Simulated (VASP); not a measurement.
**Mg16O15 (a cell with a defect) (vacancy hop of O): single point with PBE**

The system is Mg16O15 (a cell with a defect) (vacancy hop of O).

```
Mg O
1.0
    -4.25438    4.25438    4.25438
     4.25438   -4.25438    4.25438
     4.25438    4.25438   -4.25438
Mg O
16 15
Direct
  0.01121 0.99992 0.99930
  0.99846 0.25043 0.74956
  0.01555 0.51262 0.51201
  0.99844 0.75014 0.24986
  0.24952 0.99938 0.75270
  0.24952 0.22435 0.52323
  0.24952 0.52386 0.22381
  0.24952 0.75328 0.99882
  0.50060 0.00122 0.50094
  0.48784 0.23824 0.23761
  0.50059 0.50149 0.00063
  0.48349 0.74660 0.74598
  0.72902 0.98307 0.24673
  0.72903 0.24733 0.98247
  0.77002 0.50357 0.76723
  0.77002 0.76782 0.50297
  0.99054 0.00136 0.49148
  0.24952 0.38471 0.38394
  0.99051 0.49204 0.00076
  0.99027 0.74582 0.74518
  0.24952 0.98703 0.24361
  0.24952 0.24422 0.98645
  0.24952 0.50838 0.76955
  0.24952 0.77013 0.50778
  0.50878 0.00508 0.00444
  0.50851 0.26034 0.75046
  0.50854 0.75106 0.25978
  0.74970 0.99679 0.75404
  0.74935 0.25447 0.49602
  0.74935 0.49662 0.25387
  0.74970 0.75464 0.99619
```

| Item | Value |
| --- | --- |
| Program | VASP 6.6.1 |
| Task | single point |
| Functional | PBE |
| Potentials or basis | VASP PAW PBE potentials, release 64 (Mg, O) |
| Cutoff | 520 eV |
| k mesh | 1 × 1 × 1 |
| Occupations | fermi-dirac, width 0.01 eV |
| Spin | no spin polarisation |

The largest force is 0.065 eV/Å.

Forces on the atoms (eV/Å):
```
Mg  -0.033  0.007  0.005
Mg  -0.004  0.000  0.009
Mg   0.032  0.014  0.012
Mg  -0.005  0.008  0.001
Mg  -0.001  0.002 -0.002
Mg  -0.021  0.014 -0.014
Mg  -0.024 -0.043  0.043
Mg  -0.003 -0.003  0.003
Mg  -0.005 -0.001 -0.008
Mg  -0.033 -0.005 -0.007
Mg  -0.004 -0.009  0.000
Mg   0.032 -0.012 -0.014
Mg   0.000  0.007 -0.017
Mg   0.000 -0.016  0.007
Mg   0.000  0.017 -0.007
Mg   0.000 -0.007  0.016
O    0.002  0.001  0.001
O    0.015  0.034 -0.034
O    0.002  0.000  0.006
O   -0.002  0.015  0.012
O    0.027  0.001 -0.001
O    0.024 -0.001  0.001
O   -0.010  0.004 -0.004
O   -0.009 -0.007  0.007
O   -0.002 -0.012 -0.015
O    0.002 -0.001 -0.001
O    0.002 -0.006  0.000
O    0.004 -0.001 -0.002
O    0.004  0.002  0.002
O    0.004  0.002  0.001
O    0.004 -0.002 -0.002
```

Levels at points of the mesh, in eV from the Fermi level:
```csv
k point,band 57,band 58,band 59,band 60,band 61,band 62,band 63,band 64
"(0.00, 0.00, 0.00)",-1.26,-1.20,-0.97,-0.32,1.70,4.32,5.59,6.15
```

It took 86 s on 1 thread of Intel(R) Xeon(R) Platinum 8488C (Sapphire Rapids) (shared host), peak memory 0.39 GiB.

Caveat: the k points lie up to 1.04 Å⁻¹ apart; the cell carries a net charge on a neutralising background, which shifts energy and pressure; the cell is charged against a uniform background, so pressure and absolute levels hang on convention.
